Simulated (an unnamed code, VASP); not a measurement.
**One calculation of TaS2, two programs**

```
CELL_PARAMETERS angstrom
3.23560 0.00000 0.00000
-1.61780 2.80211 0.00000
0.00000 0.00000 24.52000
ATOMIC_POSITIONS crystal
S 0.66667 0.33333 0.31397
S 0.66667 0.33333 0.44257
Ta 0.33333 0.66667 0.37839
```

Alike in both runs: task single point; functional PBEsol; dispersion D4; k mesh 12 × 12 × 1; occupations gaussian, width 0.04 eV; no spin polarisation.

```csv
,VASP,unnamed code
version,VASP 6.6.1,unnamed code
potentials or method,"VASP PAW PBE potentials, release 64 (S, Ta_pv), cutoff 400 eV","scalar-relativistic, plane waves, PAW"
valence electrons in the cell,23,25
```

VASP gave:

- gap on the k mesh at the Fermi level (eV): none
- rms of the force components (eV/Å): 0.031

What did the unnamed code give for the same quantities?

gap on the k mesh at the Fermi level (eV): none; rms of the force components (eV/Å): 0.033.

VASP's potentials were made for PBE, not for PBEsol, and the unnamed code warns of the same on its side. A gap of «none» marks a metal or a gap that the smearing closes. VASP's potentials hold 23 valence electrons a cell and the unnamed code's 25, so a difference there can come from the potentials and not from the codes.

Neither program's run includes spin-orbit coupling.

Time and hardware:

|  | VASP | unnamed code |
| --- | --- | --- |
| wall time | not given | 4.8 s |
| run on | 1 core | 2 threads |
| processor | Intel Xeon 8259CL | Intel Xeon Platinum 8259CL (Skylake/Cascade Lake) |
| launch command | `mpirun -np 1 vasp_std > vasp.out` | `dft run input.yaml --threads 2 --pin off --max-ram 5120MiB --backend cpu --events-out ev --progress --plain --runs-dir out` |

Each run was timed once on a shared host, so it is rough. A run may also have computed things that aren't shown. The unnamed code was a development build. These times show the scale of the cost.
